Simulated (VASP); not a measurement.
# SnO2 (Pm) in VASP: notebook

The runs below take SnO2 through single point, with LDA.

Program: VASP 6.6.1. These are calculated values, not measurements. Logs are shortened: lines on timing, memory, paths and dates and some standing lists are left out, and cuts for length are marked.

### 1 The cell of the first run

The typed cell holds 6 atoms: a = 4.721 Å, b = 4.724 Å, c = 3.190 Å, α = 90.00°, β = 90.00°, γ = 90.00°.

### 2 Single point, LDA (atom 1 (Sn) moved -0.020 Å towards its neighbour atom 4 (O) at 2.044 Å)

File INCAR:

```
SYSTEM = SnO2
PREC = Accurate
ENCUT = 520
EDIFF = 1E-6
ISMEAR = 0
SIGMA = 0.05
LREAL = .FALSE.
LASPH = .TRUE.
NELM = 80
ALGO = Normal
ISIF = 2
LWAVE = .FALSE.
LCHARG = .TRUE.
LELF = .TRUE.
LVHAR = .TRUE.
NBANDS = 35
```

File KPOINTS:

```
Automatic mesh
0
G
  6 6 8
  0 0 0
```

File POSCAR:

```
SnO2
1.0
    4.7212714757      0.0000000000      0.0000000000
    0.0000000000      4.7242464866      0.0000000000
    0.0000000000      0.0000000000      3.1900194031
Sn O
2 4
Direct
    0.4970104595      0.5029993745      0.5000000000
    0.0000000000      0.0000000000      0.0000000000
    0.3055669669      0.3065721211      0.0000000000
    0.8055669669      0.1934278789      0.5000000000
    0.1944330331      0.8065721211      0.5000000000
    0.6944330331      0.6934278789      0.0000000000
```

Potentials or basis: VASP PAW LDA potentials, release 64 (Sn_d, O).

Command:

```bash
> cat potpaw_LDA.64/Sn_d/POTCAR potpaw_LDA.64/O/POTCAR > POTCAR
> mpirun -np 1 vasp_std > vasp.out
```

OUTCAR:

```text
SYSTEM = SnO2
   PREC = Accurate
   ENCUT = 520
   EDIFF = 1E-6
   ISMEAR = 0
   LREAL = .FALSE.
   LASPH = .TRUE.
   NELM = 80
   ISIF = 2

 ion  position               nearest neighbor table
   1  0.497  0.503  0.500-   5 2.02   3 2.05   3 2.05   6 2.05   6 2.05   4 2.06   2 3.68   2 3.68
                             2 3.70   2 3.70   2 3.70   2 3.70   2 3.72   2 3.72
   2  0.000  0.000  0.000-   3 2.04   6 2.04   5 2.05   4 2.05   4 2.05   5 2.05   1 3.68   1 3.68
                             1 3.70   1 3.70   1 3.70   1 3.70   1 3.72   1 3.72
   3  0.306  0.307  0.000-   2 2.04   1 2.05   1 2.05
   4  0.806  0.193  0.500-   2 2.05   2 2.05   1 2.06
   5  0.194  0.807  0.500-   1 2.02   2 2.05   2 2.05
   6  0.694  0.693  0.000-   2 2.04   1 2.05   1 2.05

  LATTYP: Found a simple orthorhombic cell.
 ALAT       =     3.1900194031
 B/A-ratio  =     1.4800134040
 C/A-ratio  =     1.4809460037

  Lattice vectors:

 A1 = (   0.0000000000,   0.0000000000,   3.1900194031)
 A2 = (   4.7212714757,   0.0000000000,   0.0000000000)
 A3 = (   0.0000000000,   4.7242464866,   0.0000000000)

Analysis of symmetry for initial positions (statically):
=====================================================================
 Subroutine PRICEL returns:
 Original cell was already a primitive cell.

 Routine SETGRP: Setting up the symmetry group for a
 simple orthorhombic supercell.

 Subroutine GETGRP returns: Found  2 space group operations
 (whereof  2 operations were pure point group operations)
 out of a pool of  8 trial point group operations.

The static configuration has the point symmetry C_1h.

Analysis of symmetry for dynamics (positions and initial velocities):
=====================================================================
 Subroutine PRICEL returns:
 Original cell was already a primitive cell.

 Routine SETGRP: Setting up the symmetry group for a
 simple orthorhombic supercell.

 Subroutine GETGRP returns: Found  2 space group operations
 (whereof  2 operations were pure point group operations)
 out of a pool of  8 trial point group operations.

The dynamic configuration has the point symmetry C_1h.

 Subroutine INISYM returns: Found  2 space group operations
 (whereof  2 operations are pure point group operations),
 and found     1 'primitive' translations

----------------------------------------------------------------------------------------

                                     Primitive cell

[... 102 lines left out ...]
   IBRION =     -1    ionic relax: 0-MD 1-quasi-New 2-CG
   NFREE  =      0    steps in history (QN), initial steepest desc. (CG)
   ISIF   =      2    stress and relaxation
   ISYM   =      2    0-nonsym 1-usesym 2-fastsym
   POTIM  = 0.5000    time-step for ionic-motion
   TEBEG  =    0.0;   TEEND  =   0.0 temperature during run
   PSTRESS=    0.0 pullay stress
   NELECT =      52.0000    total number of electrons
   NUPDOWN=      -1.0000    fix difference up-down
   EMIN   =  10.00;   EMAX   =-10.00  energy-range for DOS
   EFERMI =   0.00;   METHOD = LEGACY
   ISMEAR =     0;   SIGMA  =   0.05  broadening in eV -4-tet -1-fermi 0-gaus
   EFERMI_NEDOS =   21; number of points for ismear=-14 and -15
   IALGO  =     38    algorithm
   IMIX   =      4    mixing-type and parameters
     AMIX     =   0.40;   BMIX     =  1.00
     AMIX_MAG =   1.60;   BMIX_MAG =  1.00
  volume/ion in A,a.u.               =      11.86        80.03
  Fermi-wavevector in a.u.,A,eV,Ry     =   1.474623  2.786633 29.586044  2.174513
  Thomas-Fermi vector in A             =   2.589372
   LORBIT       =      0    0 simple, 1 ext, 2 COOP (PROOUT), +10 PAW based schemes
   GGA     = CA    functional components
   LHFCALC =     F    Hartree Fock is set to
   AEXX    =    0.0000 exact exchange contribution
   IVDW    =     0    specifies the selected vdW correction
   LEPSILON=     F    determine dielectric tensor
   LRPA    =     F    only Hartree local field effects (RPA)
 non-spin polarized calculation
 Gauss-broadening in eV      SIGMA  =   0.05
  energy-cutoff  :      520.00
  volume of cell :       71.15
 maximum number of plane-waves:      1944
 NGX is ok and might be reduce to    36

 number of electron      51.9999991 magnetization

 Free energy of the ion-electron system (eV)
  ---------------------------------------------------
  ext. energy  EPLUGINS =         0.00000000
  ---------------------------------------------------
  free energy    TOTEN  =       -42.27495212 eV

  energy without entropy =      -42.27495212  energy(sigma->0) =      -42.27495212

 E-fermi :   6.2531     XC(G=0): -11.8306

 val. band max:        5.9364389527   @ k =   0.0000   0.0000   0.0000
 cond. band min:       7.1298104286   @ k =   0.0000   0.0000   0.0000
 fundamental gap:      1.1933714759
 Fermi energy:         6.2530561009

 k-point     1 :       0.0000    0.0000    0.0000
  band No.  band energies     occupation
      1     -15.0858      2.00000
      2     -14.3042      2.00000
      3     -14.0295      2.00000
      4     -14.0103      2.00000
      5     -14.0101      2.00000
      6     -13.9337      2.00000
[... 901 lines left out ...]
     34      18.1542      0.00000
     35      18.3827      0.00000

 [... further k-points ...]

------------------------ aborting loop because EDIFF is reached ----------------------------------------

  FORCE on cell =-STRESS in cart. coord.  units (eV):
  Direction    XX          YY          ZZ          XY          YZ          ZX
  --------------------------------------------------------------------------------------
  -------------------------------------------------------------------------------------
  Total        0.4223749      0.4174236      0.6206397     -0.0278551      0.0000000      0.0000000
  in kB        9.5109477      9.3994561     13.9754341     -0.6272354      0.0000000      0.0000000
  external PRESSURE =      10.9619460 kB  Pullay stress =       0.0000000 kB

 VOLUME and BASIS-vectors are now :
 -----------------------------------------------------------------------------
  energy-cutoff  :      520.00
  volume of cell :       71.15
      direct lattice vectors                 reciprocal lattice vectors
     4.721271476  0.000000000  0.000000000     0.211807350  0.000000000  0.000000000
     0.000000000  4.724246487  0.000000000     0.000000000  0.211673968  0.000000000
     0.000000000  0.000000000  3.190019403     0.000000000  0.000000000  0.313477717

 POSITION                                       TOTAL-FORCE (eV/Angst)
 -----------------------------------------------------------------------------------
      2.34652      2.37629      1.59501         0.346725     -0.347923      0.000000
      0.00000      0.00000      0.00000        -0.131083      0.131056      0.000000
      1.44266      1.44832      0.00000        -0.023697     -0.005250      0.000000
      3.80330      0.91380      1.59501        -0.103201      0.105607      0.000000
      0.91797      3.81045      1.59501        -0.092158      0.090662      0.000000
      3.27861      3.27592      0.00000         0.003413      0.025848      0.000000
 -----------------------------------------------------------------------------------
    total drift:                               -0.000043      0.000015     -0.000000

  FREE ENERGIE OF THE ION-ELECTRON SYSTEM (eV)
  ---------------------------------------------------
  free  energy   TOTEN  =       -42.2749521192 eV

  energy  without entropy=      -42.2749521192  energy(sigma->0) =      -42.27495212
```

OSZICAR:

```text
N       E                     dE             d eps       ncg     rms          rms(c)
DAV:   1     0.636170232247E+03    0.63617E+03   -0.25606E+04  7766   0.234E+03
DAV:   2     0.543403077167E+02   -0.58183E+03   -0.54724E+03  7456   0.619E+02
DAV:   3    -0.431676878789E+02   -0.97508E+02   -0.95929E+02  7586   0.210E+02
DAV:   4    -0.483171355236E+02   -0.51494E+01   -0.51090E+01  8902   0.518E+01
DAV:   5    -0.484535273391E+02   -0.13639E+00   -0.13618E+00  8688   0.896E+00    0.159E+01
DAV:   6    -0.423418312302E+02    0.61117E+01   -0.16908E+01 11223   0.645E+01    0.642E+00
DAV:   7    -0.423688200554E+02   -0.26989E-01   -0.19695E+00  8152   0.789E+00    0.320E+00
DAV:   8    -0.422893782320E+02    0.79442E-01   -0.21083E-01 10825   0.423E+00    0.724E-01
DAV:   9    -0.422748135774E+02    0.14565E-01   -0.32203E-02 11571   0.302E+00    0.128E-01
DAV:  10    -0.422749348363E+02   -0.12126E-03   -0.33114E-03  8921   0.445E-01    0.534E-02
DAV:  11    -0.422749515091E+02   -0.16673E-04   -0.13335E-04 11229   0.107E-01    0.214E-02
DAV:  12    -0.422749533224E+02   -0.18134E-05   -0.95134E-06  9040   0.213E-02    0.127E-02
DAV:  13    -0.422749520827E+02    0.12397E-05   -0.50490E-06  8117   0.371E-02    0.142E-03
DAV:  14    -0.422749521192E+02   -0.36474E-07   -0.53059E-07  4486   0.545E-03
   1 F= -.42274952E+02 E0= -.42274952E+02  d E =-.377065E-21
```

stdout:

```text
POSCAR found type information on POSCAR SnO
 POSCAR found :  2 types and       6 ions
 scaLAPACK will be used
 LDA part: xc-table for (Slater(with rela. corr.)+CA(PZ))
 , standard interpolation
 POSCAR, INCAR and KPOINTS ok, starting setup
 FFT: planning ... GRIDC
 FFT: planning ... GRID_SOFT
 FFT: planning ... GRID
 WAVECAR not read
 entering main loop
```

Run time: 2.2 min. Hardware: 1 thread of Intel Xeon 8481C, shared host; peak memory 0.29 GiB.

Results:

```
Free energy            : -42.2750 eV
Pressure               : 1.1 GPa
Largest force          : 0.491 eV/Å
Band gap on the k mesh : 1.19 eV
```

Forces on the atoms (eV/Å):
```
Sn   0.347 -0.348  0.000
Sn  -0.131  0.131  0.000
O   -0.024 -0.005  0.000
O   -0.103  0.106  0.000
O   -0.092  0.091  0.000
O    0.003  0.026  0.000
```

Caveat: the cell differs from its parent crystal (atom 1 (Sn) moved -0.020 Å towards its neighbour atom 4 (O) at 2.044 Å); spin-orbit coupling is left out, which moves the levels of the heavy elements.

### 3 Single point, LDA (atom 1 (Sn) moved +0.090 Å towards its neighbour atom 4 (O) at 2.044 Å)

File INCAR:

```
SYSTEM = SnO2
PREC = Accurate ; ENCUT = 520
EDIFF = 1E-6 ; ISMEAR = 0
SIGMA = 0.05 ; LREAL = .False.
LASPH = .True. ; NELM = 80
ALGO = Normal ; ISIF = 2
LWAVE = .False. ; LCHARG = .False.
NBANDS = 35
```

File KPOINTS:

```
regular mesh
0
Gamma
  6 6 8
  0 0 0
```

POSCAR: that of step 2 with these lines changed.

```diff
@@ -8,3 +8,3 @@
 Direct
-    0.4970104595      0.5029993745      0.5000000000
+    0.5134529324      0.4865028146      0.5000000000
     0.0000000000      0.0000000000      0.0000000000
```

Potentials or basis: VASP PAW LDA potentials, release 64 (Sn_d, O).

Command:

```bash
> cat potpaw_LDA.64/Sn_d/POTCAR potpaw_LDA.64/O/POTCAR > POTCAR
> mpirun -np 1 vasp_std > vasp.out
```

It took 2.4 min on 1 thread of Intel Xeon 8481C, shared host; peak memory 0.29 GiB.

It converged, with:

| Quantity | Value |
| --- | --- |
| Free energy | -42.1788 eV |
| Pressure | 1.7 GPa |
| Largest force | 2.286 eV/Å |
| Band gap on the k mesh | 1.14 eV |

Forces on the atoms (eV/Å):
```
Sn  -1.614  1.619  0.000
Sn   0.590 -0.590  0.000
O    0.050 -0.046  0.000
O    0.633 -0.634  0.000
O    0.297 -0.300  0.000
O    0.043 -0.049  0.000
```

Stress tensor (GPa, compression positive):
```
 1.91 -1.28  0.00
-1.28  1.90  0.00
 0.00  0.00  1.29
```

Levels at points of the mesh, in eV from the valence-band top:
```tsv
k point	band 23	band 24	band 25	band 26	band 27	band 28	band 29	band 30
(0.00, 0.00, 0.00)	-1.28	-0.92	-0.83	0.00	1.14	5.83	6.04	6.10
(0.50, 0.00, 0.00)	-1.37	-1.17	-0.87	-0.52	4.27	4.31	6.72	6.82
(0.00, 0.50, 0.00)	-1.37	-1.17	-0.88	-0.52	4.28	4.31	6.74	6.84
(0.50, 0.50, 0.00)	-1.41	-1.37	-0.97	-0.91	4.68	4.68	7.27	7.28
(0.00, 0.00, 0.50)	-1.96	-1.77	-1.34	-1.19	6.01	6.01	9.43	9.45
(0.50, 0.00, 0.50)	-1.19	-1.19	-0.75	-0.70	6.29	6.29	7.84	7.89
(0.00, 0.50, 0.50)	-1.20	-1.20	-0.75	-0.70	6.28	6.29	7.83	7.88
(0.50, 0.50, 0.50)	-1.25	-1.03	-0.89	-0.71	4.66	4.67	8.58	8.62
```

Caveat: the cell differs from its parent crystal (atom 1 (Sn) moved +0.090 Å towards its neighbour atom 4 (O) at 2.044 Å); spin-orbit coupling is left out, which moves the levels of the heavy elements; forces of over 1 eV/Å act on the atoms, so gaps and moduli don't describe the material at rest.
